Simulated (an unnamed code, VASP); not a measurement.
## La2LuAs3 in VASP and in the unnamed code

```
La As Lu
1.0
    -2.18567    2.18567    9.21234
     2.18567   -2.18567    9.21234
     2.18567    2.18567   -9.21234
La As Lu
2 3 1
Cartesian
  0.0000 0.0000 15.3853
  0.0000 0.0000 3.0394
  0.0000 0.0000 12.1805
  0.0000 0.0000 0.0000
  0.0000 0.0000 6.2442
  0.0000 0.0000 9.2123
```

Alike in both runs: task single point; functional PBE; k mesh 8 × 8 × 8; occupations fermi-dirac, width 0.02 eV; no spin polarisation.

```csv
,VASP,unnamed code
version,VASP 6.6.1,unnamed code
potentials or method,"VASP PAW PBE potentials, release 64 (La, As, Lu)","plane waves, PAW"
plane-wave cutoff (eV),520,420
valence electrons in the cell,62,92
```

The unnamed code gave:

- pressure (GPa): -3.5
- rms of the force components (eV/Å): 0.030

Estimate VASP's values.

pressure (GPa): -3.5; rms of the force components (eV/Å): 0.028.

VASP's potentials hold 62 valence electrons a cell and the unnamed code's 92, so a difference there can come from the potentials and not from the codes.

Spin-orbit coupling is off throughout.

How long it took:

|  | VASP | unnamed code |
| --- | --- | --- |
| wall time | not given | 19 s |
| run on | 1 core | 2 threads |
| processor | Intel Xeon 6975P-C (Granite Rapids) | Arm Neoverse V2 |
| launch command | `mpirun -np 1 vasp_std > vasp.out` | `dft run input.yaml --threads 2 --pin off --max-ram 3686MiB --backend cpu --events-out ev --progress --plain --runs-dir out` |

Each run was timed once on a host shared with other jobs, which can slow it. A time includes anything else that the run computed. The unnamed code was a development build.
